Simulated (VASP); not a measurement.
# ZnO (P6_3mc) in VASP: single point with PBE

Aim: the single point of ZnO with PBE.

Everything below comes from runs of VASP 6.6.1. Logs are shortened: lines on timing, memory, paths and dates and some standing lists are left out, and cuts for length are marked.

### Step 1. The cell of the first run

It takes space group P6_3mc (No. 186, hexagonal). Conventional cell: a = 3.250 Å, b = 3.250 Å, c = 5.176 Å, α = 90.00°, β = 90.00°, γ = 120.00°. Within 2.6 Å of Zn (site symmetry 3m) lie 4 O at 1.97 to 1.98 Å. O (site symmetry 3m) has 4 Zn at 1.97 to 1.98 Å within 2.6 Å.

### Step 2. Single point, PBE

The input, INCAR:

```
PREC = Accurate
ENCUT = 600
EDIFF = 1E-6
ISMEAR = 0
SIGMA = 0.05
LREAL = False
LASPH = True
NELM = 120
ALGO = Normal
ISIF = 2
LWAVE = False
LCHARG = False
GGA = PE
NBANDS = 26
GGA_COMPAT = False
```

The input, KPOINTS:

```
regular mesh
0
Gamma
  8 8 5
```

The input, POSCAR:

```
ZnO
1.0
    3.2499999987      0.0000000000      0.0000000000
   -1.6249999993      2.8145825611      0.0000000000
    0.0000000000      0.0000000000      5.1757580000
Zn O
2 2
Direct
    0.3333333333      0.6666666667     -0.0003467260
    0.6666666667      0.3333333333      0.4996532740
    0.3333333333      0.6666666667      0.3823467260
    0.6666666667      0.3333333333      0.8823467260
```

Potentials or basis: VASP PAW PBE potentials, release 64 (Zn, O).

On the command line:

```sh
cat potpaw_PBE.64/Zn/POTCAR potpaw_PBE.64/O/POTCAR > POTCAR
mpirun -np 1 vasp_std > vasp.out
```

OUTCAR:

```text
PREC = Accurate
   ENCUT = 600
   EDIFF = 1E-6
   ISMEAR = 0
   LREAL = False
   LASPH = True
   NELM = 120
   ISIF = 2
   GGA = PE

 ion  position               nearest neighbor table
   1  0.333  0.667  1.000-   4 1.97   4 1.97   4 1.97   3 1.98
   2  0.667  0.333  0.500-   3 1.97   3 1.97   3 1.97   4 1.98
   3  0.333  0.667  0.382-   2 1.97   2 1.97   2 1.97   1 1.98
   4  0.667  0.333  0.882-   1 1.97   1 1.97   1 1.97   2 1.98

  LATTYP: Found a hexagonal cell.
 ALAT       =     3.2499999987
 C/A-ratio  =     1.5925409237

  Lattice vectors:

 A1 = (   3.2499999987,   0.0000000000,   0.0000000000)
 A2 = (  -1.6249999993,   2.8145825611,   0.0000000000)
 A3 = (   0.0000000000,   0.0000000000,   5.1757580000)

Analysis of symmetry for initial positions (statically):
=====================================================================
 Subroutine PRICEL returns:
 Original cell was already a primitive cell.

 Routine SETGRP: Setting up the symmetry group for a
 hexagonal supercell.

 Subroutine GETGRP returns: Found 12 space group operations
 (whereof  6 operations were pure point group operations)
 out of a pool of 24 trial point group operations.

The static configuration has the point symmetry C_3v.
 The point group associated with its full space group is C_6v.

Analysis of symmetry for dynamics (positions and initial velocities):
=====================================================================
 Subroutine PRICEL returns:
 Original cell was already a primitive cell.

 Routine SETGRP: Setting up the symmetry group for a
 hexagonal supercell.

 Subroutine GETGRP returns: Found 12 space group operations
 (whereof  6 operations were pure point group operations)
 out of a pool of 24 trial point group operations.

The dynamic configuration has the point symmetry C_3v.
 The point group associated with its full space group is C_6v.

 Subroutine INISYM returns: Found 12 space group operations
 (whereof  6 operations are pure point group operations),
 and found     1 'primitive' translations

----------------------------------------------------------------------------------------

                                     Primitive cell

  volume of cell :      47.3447

  direct lattice vectors                    reciprocal lattice vectors
     3.249999999  0.000000000  0.000000000     0.307692308  0.177646237  0.000000000
    -1.624999999  2.814582561  0.000000000     0.000000000  0.355292473  0.000000000
     0.000000000  0.000000000  5.175758000     0.000000000  0.000000000  0.193208415

  length of vectors
     3.249999999  3.249999999  5.175758000     0.355292473  0.355292473  0.193208415

  position of ions in fractional coordinates (direct lattice)
     0.333333333  0.666666667  0.999653274
     0.666666667  0.333333333  0.499653274
     0.333333333  0.666666667  0.382346726
     0.666666667  0.333333333  0.882346726

  ion indices of the primitive-cell ions
   primitive index   ion index
                 1           1
                 2           2
                 3           3
                 4           4

----------------------------------------------------------------------------------------

 KPOINTS: regular mesh

Automatic generation of k-mesh.
 Grid dimensions read from file:
 generate k-points for:    8    8    5

 Generating k-lattice:

  Cartesian coordinates                     Fractional coordinates (reciprocal lattice)
     0.038461538  0.022205780  0.000000000     0.125000000 -0.000000000  0.000000000
     0.000000000  0.044411559  0.000000000     0.000000000  0.125000000  0.000000000
     0.000000000  0.000000000  0.038641683     0.000000000  0.000000000  0.200000000

  Length of vectors
     0.044411559  0.044411559  0.038641683

  Shift w.r.t. Gamma in fractional coordinates (k-lattice)
     0.000000000  0.000000000  0.000000000

 Subroutine IBZKPT returns following result:
 ===========================================

 Found     30 irreducible k-points:

 Following reciprocal coordinates:
            Coordinates               Weight
  0.000000  0.000000  0.000000      1.000000
  0.125000  0.000000  0.000000      6.000000
  0.250000  0.000000  0.000000      6.000000
  0.375000 -0.000000  0.000000      6.000000
  0.500000  0.000000  0.000000      3.000000
  0.125000  0.125000  0.000000      6.000000
[... 16 lines left out ...]
  0.250000  0.000000  0.400000     12.000000
  0.375000 -0.000000  0.400000     12.000000
 [... further k-points ...]
   k-points           NKPTS =     30   k-points in BZ     NKDIM =     30   number of bands    NBANDS=     26
   number of dos      NEDOS =    301   number of ions     NIONS =      4
   total plane-waves  NPLWV =  32928
   dimension x,y,z NGX =    28 NGY =   28 NGZ =   42
   dimension x,y,z NGXF=    56 NGYF=   56 NGZF=   84
   ions per type =               2   2
   NGX,Y,Z   is equivalent  to a cutoff of  14.32, 14.32, 13.49 a.u.
   NGXF,Y,Z  is equivalent  to a cutoff of  28.65, 28.65, 26.98 a.u.
 SYSTEM =  unknown system
   PREC   = accura    normal or accurate (medium, high low for compatibility)
   ISTART =      0    job   : 0-new  1-cont  2-samecut
   ICHARG =      2    charge: 1-file 2-atom 10-const
   ISPIN  =      1    spin polarized calculation?
   LNONCOLLINEAR =      F non collinear calculations
   LSORBIT =      F    spin-orbit coupling
   LASPH  =      T    aspherical Exc in radial PAW
   ENCUT  =  600.0 eV  44.10 Ry    6.64 a.u.   6.49  6.49 10.34*2*pi/ulx,y,z
   NELM   =    120;   NELMIN=  2; NELMDL= -5     # of ELM steps
   EDIFF  = 0.1E-05   stopping-criterion for ELM
   LREAL  =      F    real-space projection
   EDIFFG = 0.1E-04   stopping-criterion for IOM
   NSW    =      0    number of steps for IOM
   IBRION =     -1    ionic relax: 0-MD 1-quasi-New 2-CG
   NFREE  =      0    steps in history (QN), initial steepest desc. (CG)
   ISIF   =      2    stress and relaxation
   ISYM   =      2    0-nonsym 1-usesym 2-fastsym
   POTIM  = 0.5000    time-step for ionic-motion
   TEBEG  =    0.0;   TEEND  =   0.0 temperature during run
   PSTRESS=    0.0 pullay stress
   NELECT =      36.0000    total number of electrons
   NUPDOWN=      -1.0000    fix difference up-down
   EMIN   =  10.00;   EMAX   =-10.00  energy-range for DOS
   EFERMI =   0.00;   METHOD = LEGACY
   ISMEAR =     0;   SIGMA  =   0.05  broadening in eV -4-tet -1-fermi 0-gaus
   EFERMI_NEDOS =   21; number of points for ismear=-14 and -15
   IALGO  =     38    algorithm
   IMIX   =      4    mixing-type and parameters
     AMIX     =   0.40;   BMIX     =  1.00
     AMIX_MAG =   1.60;   BMIX_MAG =  1.00
  volume/ion in A,a.u.               =      11.84        79.87
  Fermi-wavevector in a.u.,A,eV,Ry     =   1.494234  2.823692 30.378200  2.232735
  Thomas-Fermi vector in A             =   2.606533
   LORBIT       =      0    0 simple, 1 ext, 2 COOP (PROOUT), +10 PAW based schemes
   GGA     = PE    functional components
   LHFCALC =     F    Hartree Fock is set to
   AEXX    =    0.0000 exact exchange contribution
   IVDW    =     0    specifies the selected vdW correction
   LEPSILON=     F    determine dielectric tensor
   LRPA    =     F    only Hartree local field effects (RPA)
 non-spin polarized calculation
 Gauss-broadening in eV      SIGMA  =   0.05
  energy-cutoff  :      600.00
  volume of cell :       47.34
 maximum number of plane-waves:      1604
 NGX is ok and might be reduce to    28

 number of electron      36.0000001 magnetization

 Free energy of the ion-electron system (eV)
  ---------------------------------------------------
  ext. energy  EPLUGINS =         0.00000000
  ---------------------------------------------------
  free energy    TOTEN  =       -17.81534254 eV

  energy without entropy =      -17.81534254  energy(sigma->0) =      -17.81534254

 E-fermi :   1.4837     XC(G=0): -10.9392

 val. band max:        1.2478587066   @ k =   0.0000   0.0000   0.0000
 cond. band min:       2.0524262461   @ k =   0.0000   0.0000   0.0000
 fundamental gap:      0.8045675395
 Fermi energy:         1.4836796363

 k-point     1 :       0.0000    0.0000    0.0000
  band No.  band energies     occupation
      1     -16.8824      2.00000
      2     -16.1366      2.00000
      3      -4.4785      2.00000
      4      -4.4785      2.00000
      5      -4.3840      2.00000
      6      -4.3822      2.00000
[... 18 lines left out ...]
     25      15.3572      0.00000
     26      15.4976      0.00000

 k-point     2 :       0.1250    0.0000    0.0000
  band No.  band energies     occupation
      1     -16.7975      2.00000
      2     -16.1006      2.00000
      3      -4.5730      2.00000
      4      -4.4275      2.00000
      5      -4.3456      2.00000
      6      -4.3104      2.00000
[... 18 lines left out ...]
     25      15.5445      0.00000
     26      15.6102      0.00000

 k-point     3 :       0.2500    0.0000    0.0000
  band No.  band energies     occupation
      1     -16.5783      2.00000
      2     -16.0207      2.00000
      3      -4.7354      2.00000
      4      -4.3849      2.00000
      5      -4.3150      2.00000
      6      -4.1753      2.00000
[... 18 lines left out ...]
     25      14.6021      0.00000
     26      15.4731      0.00000

 k-point     4 :       0.3750   -0.0000    0.0000
  band No.  band energies     occupation
      1     -16.3246      2.00000
      2     -15.9646      2.00000
      3      -4.7761      2.00000
      4      -4.4498      2.00000
      5      -4.2283      2.00000
      6      -3.9772      2.00000
[... 18 lines left out ...]
     25      14.6657      0.00000
     26      15.3783      0.00000
[... 496 lines left out ...]
      1     -16.5632      2.00000
      2     -16.3478      2.00000
      3      -4.7169      2.00000
      4      -4.6966      2.00000
      5      -4.3802      2.00000
      6      -4.3690      2.00000
[... 18 lines left out ...]
     25      14.3561      0.00000
     26      14.7044      0.00000

 k-point    23 :       0.2500    0.0000    0.4000
  band No.  band energies     occupation
      1     -16.3859      2.00000
      2     -16.2133      2.00000
      3      -4.8448      2.00000
      4      -4.7812      2.00000
      5      -4.2393      2.00000
      6      -4.2267      2.00000
[... 18 lines left out ...]
     25      14.6753      0.00000
     26      14.9192      0.00000

 k-point    24 :       0.3750   -0.0000    0.4000
  band No.  band energies     occupation
      1     -16.1940      2.00000
      2     -16.0824      2.00000
      3      -4.9044      2.00000
      4      -4.8337      2.00000
      5      -4.1046      2.00000
      6      -4.0449      2.00000
[... 18 lines left out ...]
     25      14.8342      0.00000
     26      15.0587      0.00000

 [... further k-points ...]
[... 5 lines left out ...]
  --------------------------------------------------------------------------------------
  -------------------------------------------------------------------------------------
  Total        1.8347638      1.8347638      2.2060854      0.0000000      0.0000000      0.0000000
  in kB       62.0896808     62.0896808     74.6554610      0.0000000      0.0000000      0.0000000
  external PRESSURE =      66.2782742 kB  Pullay stress =       0.0000000 kB

 VOLUME and BASIS-vectors are now :
 -----------------------------------------------------------------------------
  energy-cutoff  :      600.00
  volume of cell :       47.34
      direct lattice vectors                 reciprocal lattice vectors
     3.249999999  0.000000000  0.000000000     0.307692308  0.177646237  0.000000000
    -1.624999999  2.814582561  0.000000000     0.000000000  0.355292473  0.000000000
     0.000000000  0.000000000  5.175758000     0.000000000  0.000000000  0.193208415

 POSITION                                       TOTAL-FORCE (eV/Angst)
 -----------------------------------------------------------------------------------
     -0.00000      1.87639      5.17396        -0.000000     -0.000000     -0.002078
      1.62500      0.93819      2.58608        -0.000000      0.000000     -0.002078
     -0.00000      1.87639      1.97893         0.000000     -0.000000      0.002078
      1.62500      0.93819      4.56681         0.000000     -0.000000      0.002078
 -----------------------------------------------------------------------------------
    total drift:                               -0.000000     -0.000000     -0.000786

  FREE ENERGIE OF THE ION-ELECTRON SYSTEM (eV)
  ---------------------------------------------------
  free  energy   TOTEN  =       -17.8153425387 eV

  energy  without entropy=      -17.8153425387  energy(sigma->0) =      -17.81534254
```

Wall time 35 s (1 thread of Intel Xeon 8481C, shared host); peak memory 0.19 GiB.

What came out:

* Free energy: -17.8153 eV
* Pressure: 6.6 GPa
* Band gap on the k mesh: 0.80 eV

Forces in eV/Å, atoms in the order of the input:
```
Zn   0.000  0.000 -0.002
Zn   0.000  0.000 -0.002
O    0.000  0.000  0.002
O    0.000  0.000  0.002
```

Stress tensor (GPa, compression positive):
```
6.21 0.00 0.00
0.00 6.21 0.00
0.00 0.00 7.47
```

Levels at points of the mesh, in eV from the valence-band top:
| k point | band 16 | band 17 | band 18 | band 19 | band 20 | band 21 |
| --- | --- | --- | --- | --- | --- | --- |
| (0.00, 0.00, 0.00) | -0.09 | 0.00 | 0.00 | 0.80 | 5.19 | 8.32 |
| (0.50, 0.00, 0.00) | -2.31 | -1.27 | -0.87 | 5.79 | 6.86 | 7.69 |

Caveat: the cell stands under pressure.
